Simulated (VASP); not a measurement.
# BaZn4 (P1) in VASP: single point with PBE

Aim: the single point of BaZn4 with PBE.

All numbers are computed with VASP 6.6.1; they aren't measurements. Logs are shortened: lines on timing, memory, paths and dates and some standing lists are left out, and cuts for length are marked.

## 1. The cell of the first run

The typed cell holds 5 atoms: a = 4.273 Å, b = 4.245 Å, c = 5.841 Å, α = 68.26°, β = 68.99°, γ = 90.75°.

## 2. Single point, PBE

INCAR

```
PREC = Accurate
ENCUT = 400
EDIFF = 1E-6
ISMEAR = -1
SIGMA = 0.1
LREAL = False
LASPH = True
NELM = 120
ALGO = Normal
ISIF = 2
LWAVE = False
LCHARG = True
GGA = PE
LELF = True
LVHAR = True
NBANDS = 37
GGA_COMPAT = False
```

KPOINTS

```
regular mesh
0
Gamma
  4 4 3
```

POSCAR

```
BaZn4
1.0
   -0.0278810000      4.2732480000      0.0060120000
    4.2450920000     -0.0278810000     -0.0289540000
    2.1429250000      2.1155580000     -5.0049800000
Zn Ba
4 1
Direct
    0.7183847928      0.2776671564      0.4833340702
    0.2495120845      0.7201201060      0.4943871322
    0.4054995142      0.3885061820      0.2466947031
    0.6312600224      0.6560513727      0.7496980655
   -0.0029390512      0.0283981356      0.0065514929
```

Potentials or basis: VASP PAW PBE potentials, release 64 (Zn, Ba_sv).

Run with:

```console
$ cat potpaw_PBE.64/Zn/POTCAR potpaw_PBE.64/Ba_sv/POTCAR > POTCAR
$ mpirun -np 1 vasp_std > vasp.out
```

OUTCAR:

```text
PREC = Accurate
   ENCUT = 400
   EDIFF = 1E-6
   ISMEAR = -1
   LREAL = False
   LASPH = True
   NELM = 120
   ISIF = 2
   GGA = PE

 ion  position               nearest neighbor table
   1  0.718  0.278  0.483-   3 2.19   4 2.46   4 2.57   3 2.71   2 2.76   2 2.96   5 3.18   5 3.21
                             5 3.27   5 3.48
   2  0.250  0.720  0.494-   3 2.32   4 2.48   4 2.53   3 2.61   1 2.76   1 2.96   5 3.14   5 3.24
                             5 3.26   5 3.53
   3  0.405  0.389  0.247-   1 2.19   2 2.32   4 2.48   2 2.61   1 2.71   5 3.14   5 3.19   5 3.26
                             5 3.38   5 3.80
   4  0.631  0.656  0.750-   1 2.46   2 2.48   3 2.48   2 2.53   1 2.57   5 3.25   5 3.26   5 3.26
                             5 3.32   5 3.71
   5  0.997  0.028  0.007-   2 3.14   3 3.14   1 3.18   3 3.19   1 3.21   2 3.24   4 3.25   4 3.26
                             3 3.26   4 3.26   2 3.26   1 3.27   4 3.32   3 3.38   1 3.48   2 3.53

  LATTYP: Found a triclinic cell.
 ALAT       =     8.3706364855
 B/A-ratio  =     0.5105159197
 C/A-ratio  =     1.1931307797
 COS(alpha) =     0.0028785518
 COS(beta)  =     0.5952951761
 COS(gamma) =     0.7641689278

  Lattice vectors:

 A1 = (   2.0464050000,   6.4030570000,   4.9880500000)
 A2 = (  -0.0278810000,   4.2732480000,   0.0060120000)
 A3 = (  -0.0686390000,   0.0142510000,   9.9870180000)

Analysis of symmetry for initial positions (statically):
=====================================================================
 Subroutine PRICEL returns:
 Original cell was already a primitive cell.

 Routine SETGRP: Setting up the symmetry group for a
 triclinic supercell.

 Subroutine GETGRP returns: Found  1 space group operations
 (whereof  1 operations were pure point group operations)
 out of a pool of  2 trial point group operations.

The static configuration has the point symmetry C_1 .

Analysis of symmetry for dynamics (positions and initial velocities):
=====================================================================
 Subroutine PRICEL returns:
 Original cell was already a primitive cell.

 Routine SETGRP: Setting up the symmetry group for a
 triclinic supercell.

 Subroutine GETGRP returns: Found  1 space group operations
 (whereof  1 operations were pure point group operations)
 out of a pool of  2 trial point group operations.

The dynamic configuration has the point symmetry C_1 .

 Subroutine INISYM returns: Found  1 space group operations
 (whereof  1 operations are pure point group operations),
 and found     1 'primitive' translations

----------------------------------------------------------------------------------------

                                     Primitive cell

  volume of cell :      90.5756

  direct lattice vectors                    reciprocal lattice vectors
    -0.027881000  4.273248000  0.006012000     0.002216907  0.233888074  0.099811478
     4.245092000 -0.027881000 -0.028954000     0.236269346  0.001398396  0.101751831
     2.142925000  2.115558000 -5.004980000    -0.001364164  0.000272857 -0.200269743

  length of vectors
     4.273343183  4.245282296  5.841022000     0.254304693  0.257252006  0.200274574

  position of ions in fractional coordinates (direct lattice)
     0.718384793  0.277667156  0.483334070
     0.249512084  0.720120106  0.494387132
     0.405499514  0.388506182  0.246694703
     0.631260022  0.656051373  0.749698065
     0.997060949  0.028398136  0.006551493

  ion indices of the primitive-cell ions
   primitive index   ion index
                 1           1
                 2           2
                 3           3
                 4           4
                 5           5

----------------------------------------------------------------------------------------

 KPOINTS: regular mesh

Automatic generation of k-mesh.
 Grid dimensions read from file:
 generate k-points for:    4    4    3

 Generating k-lattice:

  Cartesian coordinates                     Fractional coordinates (reciprocal lattice)
     0.000554227  0.058472018  0.024952869     0.250000000 -0.000000000  0.000000000
     0.059067337  0.000349599  0.025437958    -0.000000000  0.250000000  0.000000000
    -0.000454721  0.000090952 -0.066756581     0.000000000 -0.000000000  0.333333333

  Length of vectors
     0.063576173  0.064313001  0.066758191

  Shift w.r.t. Gamma in fractional coordinates (k-lattice)
     0.000000000  0.000000000  0.000000000

 Subroutine IBZKPT returns following result:
 ===========================================

 Found     26 irreducible k-points:

 Following reciprocal coordinates:
            Coordinates               Weight
  0.000000  0.000000  0.000000      1.000000
  0.250000 -0.000000  0.000000      2.000000
  0.500000 -0.000000  0.000000      1.000000
  0.000000  0.250000  0.000000      2.000000
  0.250000  0.250000  0.000000      2.000000
  0.500000  0.250000  0.000000      2.000000
[... 16 lines left out ...]
  0.000000 -0.250000  0.333333      2.000000
  0.250000 -0.250000  0.333333      2.000000
 [... further k-points ...]
   k-points           NKPTS =     26   k-points in BZ     NKDIM =     26   number of bands    NBANDS=     37
   number of dos      NEDOS =    301   number of ions     NIONS =      5
   total plane-waves  NPLWV =  31360
   dimension x,y,z NGX =    28 NGY =   28 NGZ =   40
   dimension x,y,z NGXF=    56 NGYF=   56 NGZF=   80
   ions per type =               4   1
   NGX,Y,Z   is equivalent  to a cutoff of  10.89, 10.96, 11.38 a.u.
   NGXF,Y,Z  is equivalent  to a cutoff of  21.79, 21.93, 22.77 a.u.
 SYSTEM =  unknown system
   PREC   = accura    normal or accurate (medium, high low for compatibility)
   ISTART =      0    job   : 0-new  1-cont  2-samecut
   ICHARG =      2    charge: 1-file 2-atom 10-const
   ISPIN  =      1    spin polarized calculation?
   LNONCOLLINEAR =      F non collinear calculations
   LSORBIT =      F    spin-orbit coupling
   LASPH  =      T    aspherical Exc in radial PAW
   ENCUT  =  400.0 eV  29.40 Ry    5.42 a.u.   6.97  6.92  9.53*2*pi/ulx,y,z
   NELM   =    120;   NELMIN=  2; NELMDL= -5     # of ELM steps
   EDIFF  = 0.1E-05   stopping-criterion for ELM
   LREAL  =      F    real-space projection
   EDIFFG = 0.1E-04   stopping-criterion for IOM
   NSW    =      0    number of steps for IOM
   IBRION =     -1    ionic relax: 0-MD 1-quasi-New 2-CG
   NFREE  =      0    steps in history (QN), initial steepest desc. (CG)
   ISIF   =      2    stress and relaxation
   ISYM   =      2    0-nonsym 1-usesym 2-fastsym
   POTIM  = 0.5000    time-step for ionic-motion
   TEBEG  =    0.0;   TEEND  =   0.0 temperature during run
   PSTRESS=    0.0 pullay stress
   NELECT =      58.0000    total number of electrons
   NUPDOWN=      -1.0000    fix difference up-down
   EMIN   =  10.00;   EMAX   =-10.00  energy-range for DOS
   EFERMI =   0.00;   METHOD = LEGACY
   ISMEAR =    -1;   SIGMA  =   0.10  broadening in eV -4-tet -1-fermi 0-gaus
   EFERMI_NEDOS =   21; number of points for ismear=-14 and -15
   IALGO  =     38    algorithm
   IMIX   =      4    mixing-type and parameters
     AMIX     =   0.40;   BMIX     =  1.00
     AMIX_MAG =   1.60;   BMIX_MAG =  1.00
  volume/ion in A,a.u.               =      18.12       122.25
  Fermi-wavevector in a.u.,A,eV,Ry     =   1.411065  2.666527 27.090628  1.991105
  Thomas-Fermi vector in A             =   2.532955
   LORBIT       =      0    0 simple, 1 ext, 2 COOP (PROOUT), +10 PAW based schemes
   GGA     = PE    functional components
   LHFCALC =     F    Hartree Fock is set to
   AEXX    =    0.0000 exact exchange contribution
   IVDW    =     0    specifies the selected vdW correction
   LEPSILON=     F    determine dielectric tensor
   LRPA    =     F    only Hartree local field effects (RPA)
 non-spin polarized calculation
  energy-cutoff  :      400.00
  volume of cell :       90.58
 maximum number of plane-waves:      1656
   NGX = 13   NGY = 13   NGZ = 19

 number of electron      58.0000023 magnetization

 Free energy of the ion-electron system (eV)
  ---------------------------------------------------
  ext. energy  EPLUGINS =         0.00000000
  ---------------------------------------------------
  free energy    TOTEN  =        -5.82123355 eV

  energy without entropy =       -5.71100093  energy(sigma->0) =       -5.76611724

 E-fermi :   3.3860     XC(G=0): -11.0448

 val. band max:        3.3347323915   @ k =   0.2500   0.5000   0.3333
 cond. band min:       3.4072809224   @ k =   0.0000   0.5000   0.3333
 fundamental gap:      0.0725485309
 Fermi energy:         3.3859632613

 k-point     1 :       0.0000    0.0000    0.0000
  band No.  band energies     occupation
      1     -23.8493      2.00000
      2      -9.4751      2.00000
      3      -9.1307      2.00000
      4      -9.1123      2.00000
      5      -5.6225      2.00000
      6      -4.8191      2.00000
[... 29 lines left out ...]
     36       9.9224      0.00000
     37      10.6459      0.00000

 k-point     2 :       0.2500   -0.0000    0.0000
  band No.  band energies     occupation
      1     -23.8316      2.00000
      2      -9.5567      2.00000
      3      -9.4055      2.00000
      4      -9.0967      2.00000
      5      -5.0946      2.00000
      6      -4.7878      2.00000
[... 29 lines left out ...]
     36       9.7110      0.00000
     37      10.3703      0.00000

 k-point     3 :       0.5000   -0.0000    0.0000
  band No.  band energies     occupation
      1     -23.8138      2.00000
      2      -9.8130      2.00000
      3      -9.4400      2.00000
      4      -9.0745      2.00000
      5      -4.9026      2.00000
      6      -4.7590      2.00000
[... 29 lines left out ...]
     36       9.2005      0.00000
     37      10.3339      0.00000
[... 761 lines left out ...]
 k-point    23 :       0.0000   -0.2500    0.3333
  band No.  band energies     occupation
      1     -23.8276      2.00000
      2      -9.6633      2.00000
      3      -9.4656      2.00000
      4      -9.0978      2.00000
      5      -4.9331      2.00000
      6      -4.7642      2.00000
[... 29 lines left out ...]
     36       7.9968      0.00000
     37       8.2524      0.00000

 k-point    24 :       0.2500   -0.2500    0.3333
  band No.  band energies     occupation
      1     -23.8130      2.00000
      2      -9.5590      2.00000
      3      -9.4146      2.00000
      4      -9.3763      2.00000
      5      -4.9355      2.00000
      6      -4.7950      2.00000
[... 29 lines left out ...]
     36       9.9279      0.00000
     37      10.2128      0.00000

 [... further k-points ...]

------------------------ aborting loop because EDIFF is reached ----------------------------------------

  FORCE on cell =-STRESS in cart. coord.  units (eV):
  Direction    XX          YY          ZZ          XY          YZ          ZX
  --------------------------------------------------------------------------------------
  -------------------------------------------------------------------------------------
  Total       10.1195669     11.0263032      8.9277817     -0.3371578     -1.4544438     -0.4571434
  in kB      179.0033893    195.0425012    157.9220922     -5.9639304    -25.7274224     -8.0863368
  external PRESSURE =     177.3226609 kB  Pullay stress =       0.0000000 kB

 VOLUME and BASIS-vectors are now :
 -----------------------------------------------------------------------------
  energy-cutoff  :      400.00
  volume of cell :       90.58
      direct lattice vectors                 reciprocal lattice vectors
    -0.027881000  4.273248000  0.006012000     0.002216907  0.233888074  0.099811478
     4.245092000 -0.027881000 -0.028954000     0.236269346  0.001398396  0.101751831
     2.142925000  2.115558000 -5.004980000    -0.001364164  0.000272857 -0.200269743

 POSITION                                       TOTAL-FORCE (eV/Angst)
 -----------------------------------------------------------------------------------
      2.19444      4.08462     -2.42280         0.269198      2.132878     -1.151178
      4.10945      2.09205     -2.49375         1.171176     -0.003111     -0.356914
      2.16659      2.24386     -1.24351        -0.811398     -2.212584      1.065471
      4.37395      4.26527     -3.76742        -0.093927     -0.043732      0.043562
      0.10679      4.27376     -0.02762        -0.535048      0.126548      0.399059
 -----------------------------------------------------------------------------------
    total drift:                               -0.001569     -0.000307     -0.002135

  FREE ENERGIE OF THE ION-ELECTRON SYSTEM (eV)
  ---------------------------------------------------
  free  energy   TOTEN  =        -5.8212335526 eV

  energy  without entropy=       -5.7110009304  energy(sigma->0) =       -5.76611724
```

It took 56 s on 1 thread of Intel Xeon 8481C, shared host; peak memory 0.2 GiB.

What came out:

```
Free energy            : -5.8212 eV
Pressure               : 17.7 GPa
Largest force          : 2.586 eV/Å
Band gap on the k mesh : zero (bands 29 and 30 overlap by 1.67 eV)
```

Forces in eV/Å, atoms in the order of the input:
```
Zn   0.269  2.133 -1.151
Zn   1.171 -0.003 -0.357
Zn  -0.811 -2.213  1.065
Zn  -0.094 -0.044  0.044
Ba  -0.535  0.127  0.399
```

Stress tensor (GPa, compression positive):
```
17.90 -0.60 -0.81
-0.60 19.50 -2.57
-0.81 -2.57 15.79
```

Caveat: the k points lie up to 0.42 Å⁻¹ apart, too coarse for converged energies and pressures of a metal; spin-orbit coupling is left out, which moves the levels of the heavy elements; forces of over 1 eV/Å act on the atoms, so gaps and moduli don't describe the material at rest.

The gap in the log of VASP goes by the Fermi energy; the results here count the filled bands.